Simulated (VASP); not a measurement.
Here is a VASP 6.6.1 calculation.

POSCAR

```
PbSe
1.0
    0.0000000000      3.1594481354      3.1594481354
    3.1594481354      0.0000000000      3.1594481354
    3.1594481354      3.1594481354      0.0000000000
Pb Se
1 1
Direct
    0.0000000000      0.0000000000      0.0000000000
    0.5000000000      0.5000000000      0.5000000000
```

File INCAR.step1:

```
GGA = PE
LSORBIT = T
MAGMOM = 0 0 0 0 0 0
LORBIT = 11
ISMEAR = 0
SIGMA = 0.03
LWAVE = F
LCHARG = F
NSW = 80
PREC = Accurate
LASPH = T
LREAL = F
ALGO = Normal
EDIFF = 1E-6
NELM = 200
GGA_COMPAT = F
IBRION = 2
ISIF = 3
EDIFFG = -0.005
NELMIN = 4
ENCUT = 360
EFERMI = MIDGAP
POTIM = 0.5
```

The input INCAR.step3:

```
GGA = PE
LSORBIT = T
MAGMOM = 0 0 0 0 0 0
LORBIT = 11
ISMEAR = 0
SIGMA = 0.03
LWAVE = F
LCHARG = F
PREC = Accurate
LASPH = T
LREAL = F
ALGO = Normal
EDIFF = 1E-6
NELM = 200
GGA_COMPAT = F
ISIF = 2
ENCUT = 360
EFERMI = MIDGAP
```

File KPOINTS:

```
Automatic mesh
0
Gamma
  5 5 5
  0 0 0
```

Potentials or basis: VASP PAW PBE potentials, release 64 (Pb_d, Se).

Command:

```console
$ cat potpaw_PBE.64/Pb_d/POTCAR potpaw_PBE.64/Se/POTCAR > POTCAR
$ cp INCAR.step1 INCAR
$ cp POSCAR.step1 POSCAR
$ mpirun -np 1 vasp_ncl > vasp.out
$ cp CONTCAR POSCAR
$ mpirun -np 1 vasp_ncl > vasp.out
$ cp CONTCAR POSCAR
$ cp INCAR.step3 INCAR
$ mpirun -np 1 vasp_ncl > vasp.out
```

Q: Predict the relaxed volume.

A: 29.69 Å³/atom.

Q: Predict the space group after relaxing (to 0.1 Å).

A: Fm-3m (No. 225).

Q: Estimate the net moment.

A: 0.00 μB per cell.

Q: Predict the relaxed cell.

A: a = 4.379 Å, b = 4.379 Å, c = 4.379 Å, α = 60.00°, β = 60.00°, γ = 60.00°.

The path:
```
step  energy change (eV)  largest force (eV/Å)  pressure (GPa)  volume (Å³)
   1              0.0000                0.0000           -2.43        63.08
   2             -0.0271                0.0000            0.58        58.82
   3             -0.0284                0.0000            0.00        59.52
   4             -0.0234                0.0000           -0.08        59.52
   5             -0.0234                0.0000            0.02        59.38
```

Caveat: this odd mesh misses L, so gap, dielectric constants and Born charges aren't listed.

Run time: the PBE cell relaxation with spin-orbit coupling behind this (2 atoms in its input) took 78 s of wall time on one MPI rank of Intel Xeon 6975P-C (Granite Rapids). The host was shared with other jobs, which can slow a run.
